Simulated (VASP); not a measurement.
Wanted: the native input for a VASP 6.6.1 run.

| Quantity | Value |
| --- | --- |
| Task | relaxation of volume and atoms at fixed shape |
| Functional | PBEsol |
| Potentials or basis | VASP PAW PBE potentials, release 64 (In_d) |
| Cutoff | 500 eV |
| k mesh | 8 × 8 × 8 |
| Occupations | methfessel-paxton, width 0.1 eV |
| Spin | no spin polarisation |
| Dipole correction | no |
| Further INCAR settings | ALGO = Normal; EDIFF = 1e-07; IBRION = 2; EDIFFG = -0.03; NSW = 80; ISIF = 8 |

The structure of In lies in POSCAR:

```
In
1.0
   -1.6254700000      1.6254700000      2.4737000000
    1.6254700000     -1.6254700000      2.4737000000
    1.6254700000      1.6254700000     -2.4737000000
In
1
Direct
    0.0000000000      0.0000000000      0.0000000000
```

One way to write it, as run:

INCAR

```
SYSTEM = In
PREC     = Accurate       ! precision mode
ENCUT    = 500            ! plane-wave cutoff, eV
EDIFF    = 1E-7           ! SCF threshold, eV
ISMEAR   = 1              ! smearing method
SIGMA    = 0.1            ! smearing width, eV
LREAL    = .FALSE.        ! projectors in reciprocal space
LASPH    = .TRUE.         ! aspherical terms in the spheres
NELM     = 120            ! most SCF steps
ALGO     = Normal         ! electronic algorithm
ISIF     = 8              ! what is computed and relaxed
LWAVE    = .FALSE.        ! write WAVECAR
LCHARG   = .FALSE.        ! write CHGCAR
GGA      = PS             ! functional
IBRION   = 2              ! ionic algorithm
NSW      = 80             ! ionic steps
EDIFFG   = -0.03          ! ionic threshold
GGA_COMPAT= .FALSE.      
NELMIN   = 4
```

KPOINTS

```
Automatic mesh
0
G
  8 8 8
  0 0 0
```

Potentials or basis: VASP PAW PBE potentials, release 64 (In_d).

Launch:

```console
$ cat potpaw_PBE.64/In_d/POTCAR > POTCAR
$ mpirun -np 1 vasp_std > vasp.out
```

Results of the run:

```json
{
 "Relaxed volume": "25.39 Å³/atom",
 "Relaxed cell": "a = 3.344 Å, b = 3.344 Å, c = 3.344 Å, α = 122.45°, β = 122.45°, γ = 85.80°",
 "Space group after relaxing (to 0.1 Å)": "I4/mmm (No. 139)",
 "Energy gained by relaxing": "2.8 meV/atom",
 "Ionic steps": "2",
 "Pressure after relaxing": "0.1 GPa",
 "Band gap on the k mesh": "zero (an odd number of electrons rules out a gap without spin polarisation)"
}
```

Caveat: the PAW data sets were made with another functional, which shifts forces and pressure a little; spin-orbit coupling is left out, which moves the levels of the heavy elements.

It took 35 s on 1 thread of Intel(R) Xeon(R) Processor (Emerald Rapids) (shared host), peak memory 0.17 GiB.
